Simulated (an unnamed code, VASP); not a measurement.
Two plane-wave programs on Cd

```
Cd
1.0
     0.00000    2.06308    2.06308
     2.06308    0.00000    2.06308
     2.06308    2.06308    0.00000
Cd
1
Direct
  0.00000 0.00000 0.00000
```

Alike in both runs: task single point; functional LDA; k mesh 14 × 14 × 14; occupations fermi-dirac, width 0.1 eV; no spin polarisation.

```csv
,VASP,unnamed code
version,VASP 6.6.1,unnamed code
potentials or method,"VASP PAW LDA potentials, release 64 (Cd_sv_GW), cutoff 540 eV","plane waves (420 eV) with PAW, scalar-relativistic"
valence electrons in the cell,20,20
```

```csv
,VASP,unnamed code,unnamed code less VASP
pressure (GPa),10.5,12.8,+2.36
```

LDA's correlation is that of Perdew and Zunger in VASP and of Perdew and Wang (1992) in the unnamed code.
